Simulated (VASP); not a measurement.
A run of VASP 6.6.1 is set up as follows.

The input INCAR:

```
PREC = Accurate
ENCUT = 500
EDIFF = 1E-6
ISMEAR = 0
SIGMA = 0.05
LREAL = False
LASPH = True
NELM = 200
ALGO = Normal
ISIF = 2
LWAVE = False
LCHARG = True
GGA = PS
LELF = True
LVHAR = True
NBANDS = 15
GGA_COMPAT = False
LMAXMIX = 6
```

The input KPOINTS:

```
regular mesh
0
Gamma
  4 4 4
```

Contents of POSCAR:

```
AcAs
1.0
    0.0000000000      3.4836282456      3.4836282456
    3.4836282456      0.0000000000      3.4836282456
    3.4836282456      3.4836282456      0.0000000000
Ac As
1 1
Direct
    0.0000000000      0.0000000000      0.0000000000
    0.2500000000      0.2500000000      0.2500000000
```

Potentials or basis: VASP PAW PBE potentials, release 64 (Ac, As).

Launch:

```bash
$ cat potpaw_PBE.64/Ac/POTCAR potpaw_PBE.64/As/POTCAR > POTCAR
$ mpirun -np 1 vasp_std > vasp.out
```

Problem. Predict the band gap on the k mesh.

Solution. 1.00 eV (least direct gap 1.36 eV).

Problem. Estimate the pressure.

Solution. -0.1 GPa.

Caveat: the PAW data sets were made with another functional, which shifts forces and pressure a little; spin-orbit coupling is left out, which moves the levels of the heavy elements. A k mesh can miss the band edges.

Run time: the PBEsol single point behind this (2 atoms in its input) needed 8.2 s (wall time) on one MPI rank of Intel Xeon 6975P-C (Granite Rapids). The host was shared with other jobs.
